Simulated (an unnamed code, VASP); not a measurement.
# One calculation of ZnSiP2, two programs

```
CELL_PARAMETERS angstrom
-2.68670 2.68670 5.23003
2.68670 -2.68670 5.23003
2.68670 2.68670 -5.23003
ATOMIC_POSITIONS crystal
Zn 0.75000 0.25000 0.50000
Zn 0.00000 0.00000 0.00000
P 0.14230 0.62500 0.01730
P 0.60770 0.12500 0.98270
P 0.87500 0.85770 0.48270
P 0.37500 0.39230 0.51730
Si 0.25000 0.75000 0.50000
Si 0.50000 0.50000 0.00000
```

Alike in both runs: functional PBEsol; k mesh 7 × 7 × 7; occupations fermi-dirac, width 0.05 eV; no spin polarisation.

|  | VASP | unnamed code |
| --- | --- | --- |
| version | VASP 6.6.1 | unnamed code |
| potentials or method | VASP PAW PBE potentials, release 64 (Zn, P, Si), cutoff 500 eV | all-electron LAPW, scalar-relativistic |
| task | single point | band structure |

```tsv
	VASP	unnamed code	unnamed code less VASP
gap on the k mesh at the Fermi level (eV)	1.20	1.19	0.000
least direct gap on the mesh (eV)	1.20	1.19	0.000
pressure (GPa)	-0.6	-0.7	-0.15
rms of the force components (eV/Å)	0.059	0.066	+0.0068
```

VASP's potentials were made for PBE, not for PBEsol. Atom by atom the forces differ by 0.007 eV/Å (rms over components). The unnamed code ran all-electron here, and VASP with PAW potentials.

Time and hardware:

- unnamed code: 83 s of wall time on 4 threads of an Arm Neoverse V1, started by `dft run input.yaml --threads 4 --pin off --max-ram 12288MiB --backend cpu --events-out ev --progress --plain --runs-dir out`.

Each time is that of a single run on a host shared with other jobs, which can slow it. A run may also have computed things that aren't shown. The unnamed code was a development build.
